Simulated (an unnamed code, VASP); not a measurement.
Sc2GeTe2: VASP beside the unnamed code

Contents of INCAR:

```
PREC = Accurate
ENCUT = 520
EDIFF = 1E-7
ISMEAR = 0
SIGMA = 0.1
LREAL = False
LASPH = True
NELM = 80
ALGO = Normal
ISIF = 2
LWAVE = False
LCHARG = False
GGA = PE
NBANDS = 32
```

File KPOINTS:

```
regular mesh
0
Gamma
  4 4 2
```

Contents of POSCAR:

```
Sc2GeTe2
1.0
    4.1446208000      0.0000000000      0.0000000000
    0.0000000000      4.1446208000      0.0000000000
    0.0000000000      0.0000000000      8.0853442600
Sc Ge Te
2 1 2
Direct
    0.0000000000      0.0000000000      0.1725645900
    0.0000000000      0.0000000000      0.8274354100
    0.0000000000      0.0000000000      0.5000000000
    0.0000000000      0.5000000000      0.0000000000
    0.5000000000      0.0000000000      0.0000000000
```

Input for the unnamed code:

```yaml
crystal:
  lattice:
    - [4.1446208, 0.0, 0.0]
    - [0.0, 4.1446208, 0.0]
    - [0.0, 0.0, 8.08534426]
  atoms:
    - { symbol: Sc, position: [0.0, 0.0, 0.17256459] }
    - { symbol: Sc, position: [0.0, 0.0, 0.82743541] }
    - { symbol: Ge, position: [0.0, 0.0, 0.5] }
    - { symbol: Te, position: [0.0, 0.5, 0.0] }
    - { symbol: Te, position: [0.5, 0.0, 0.0] }
basis:
  ecutwfc: 420
kpoints:
  mp_grid: { grid: [4, 4, 2] }
hamiltonian:
  xc: pbe
scf:
  occupations: { method: gaussian, width: 0.1 }
  lower_state_search: "off"
output:
  forces: true
  stress: true
  eigenvalues: true
```

Alike in both runs: task single point; functional PBE; k mesh 4 × 4 × 2; occupations gaussian, width 0.1 eV; no spin polarisation.

```csv
,VASP,unnamed code
version,VASP 6.6.1,unnamed code
potentials or method,"VASP PAW PBE potentials, release 64 (Sc_sv, Ge_d, Te)","scalar-relativistic, plane waves, PAW"
plane-wave cutoff (eV),520,420
valence electrons in the cell,48,68
```

|  | VASP | unnamed code | unnamed code less VASP |
| --- | --- | --- | --- |
| gap on the k mesh at the Fermi level (eV) | none | none | - |
| rms of the force components (eV/Å) | 2.724 | 2.698 | -0.0256 |

Atom by atom the forces differ by 0.026 eV/Å (rms over components). A gap of «none» marks a metal or a gap that the smearing closes. VASP's potentials hold 48 valence electrons a cell and the unnamed code's 68, so a difference there can come from the potentials and not from the codes.

The k mesh is coarse, so the values compare programs but aren't converged. Neither program's run includes spin-orbit coupling.

How long it took:

|  | VASP | unnamed code |
| --- | --- | --- |
| wall time | not given | 17 s |
| run on | 1 core | 1 thread |
| processor | Intel Xeon Platinum 8488C (Sapphire Rapids) | Intel Xeon at 2.5 GHz (Skylake/Cascade Lake) |
| launch command | `mpirun -np 1 vasp_std > vasp.out` | `dft run input.yaml --threads 1 --pin off --max-ram 2560MiB --backend cpu --events-out ev --progress --plain --runs-dir out` |

Each run was timed once on a host shared with other jobs, which can slow it. A run may also have computed things that aren't shown. The unnamed code was a development build. These times show the scale of the cost.
